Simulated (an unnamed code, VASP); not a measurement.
One calculation of Na4H, two programs

The input INCAR:

```
ALGO     = Normal         # electronic algorithm
DIPOL    = 0.5 0.5 0.310
EDIFF    = 1E-6           # SCF threshold, eV
ENCUT    = 400            # plane-wave cutoff, eV
GGA      = PE             # functional
GGA_COMPAT= F            
IDIPOL   = 3            
ISIF     = 2              # what is computed and relaxed
ISMEAR   = 0              # smearing method
LASPH    = T              # aspherical terms in the spheres
LCHARG   = F              # write CHGCAR
LDIPOL   = T            
LREAL    = F              # projectors in reciprocal space
LWAVE    = F              # write WAVECAR
NBANDS   = 40             # bands
NELM     = 120            # most SCF steps
NELMDL   = -8           
PREC     = Accurate       # precision mode
SIGMA    = 0.1            # smearing width, eV
```

File KPOINTS:

```
k-points
0
Gamma
  4 4 1
```

POSCAR

```
Na4H
1.0
    7.2665054626      0.0000000000      0.0000000000
   -2.4221684875      6.8509270508      0.0000000000
    0.0000000000      0.0000000000     20.9665384335
Na H
8 2
Direct
    0.2500000000      0.2500000000      0.1907801811
    0.2500000000      0.7500000000      0.1907801811
    0.7500000000      0.2500000000      0.1907801811
    0.7500000000      0.7500000000      0.1907801811
    0.0000000000      0.0000000000      0.3322693660
    0.0000000000      0.5000000000      0.3322693660
    0.5000000000      0.0000000000      0.3322693660
    0.5000000000      0.5000000000      0.3322693660
    0.0854033960      0.3333333333      0.5039715291
    0.2479299373      0.3333333333      0.5039715291
```

Input for the unnamed code:

```yaml
crystal:
  lattice:
    - [7.2665054626, 0.0, 0.0]
    - [-2.4221684875, 6.8509270508, 0.0]
    - [0.0, 0.0, 20.9665384335]
  atoms:
    - { symbol: Na, position: [0.25, 0.25, 0.1907801811] }
    - { symbol: Na, position: [0.25, 0.75, 0.1907801811] }
    - { symbol: Na, position: [0.75, 0.25, 0.1907801811] }
    - { symbol: Na, position: [0.75, 0.75, 0.1907801811] }
    - { symbol: Na, position: [0.0, 0.0, 0.332269366] }
    - { symbol: Na, position: [0.0, 0.5, 0.332269366] }
    - { symbol: Na, position: [0.5, 0.0, 0.332269366] }
    - { symbol: Na, position: [0.5, 0.5, 0.332269366] }
    - { symbol: H, position: [0.085403396, 0.3333333333, 0.5039715291] }
    - { symbol: H, position: [0.2479299373, 0.3333333333, 0.5039715291] }
basis:
  ecutwfc: 420
kpoints:
  mp_grid: { grid: [4, 4, 1] }
hamiltonian:
  xc: pbe
scf:
  occupations: { method: gaussian, width: 0.1 }
output:
  forces: true
  eigenvalues: true
efield:
  axis: 3
  dipole_correction: true
  ramp_width: 0.04
```

Alike in both runs: task single point; functional PBE; k mesh 4 × 4 × 1; occupations gaussian, width 0.1 eV; no spin polarisation.

|  | VASP | unnamed code |
| --- | --- | --- |
| version | VASP 6.6.1 | unnamed code |
| potentials or method | VASP PAW PBE potentials, release 64 (Na_pv, H) | scalar-relativistic, plane waves, PAW |
| plane-wave cutoff (eV) | 400 | 420 |
| valence electrons in the cell | 58 | 74 |

The unnamed code gave:

```
gap on the k mesh at the Fermi level (eV) : none
rms of the force components (eV/Å)        : 1.171
```

**Question.** Which values does VASP return?

**Answer.** gap on the k mesh at the Fermi level (eV): none; rms of the force components (eV/Å): 1.173.

Atom by atom the forces differ by 0.002 eV/Å (rms over components). A gap of «none» marks a metal or a gap that the smearing closes. VASP's potentials hold 58 valence electrons a cell and the unnamed code's 74, so a difference there can come from the potentials and not from the codes.

How long it took:

- unnamed code: 22 s of wall time on 1 thread of an AMD EPYC 7R43 (Zen 3), started by `dft run input.yaml --threads 1 --pin off --max-ram 3072MiB --backend cpu --events-out ev --progress --plain --runs-dir out`.

Each time is that of a single run on a host shared with other jobs, which can slow it. A run may also have computed things that aren't shown. The unnamed code was a development build. These times show the scale of the cost.
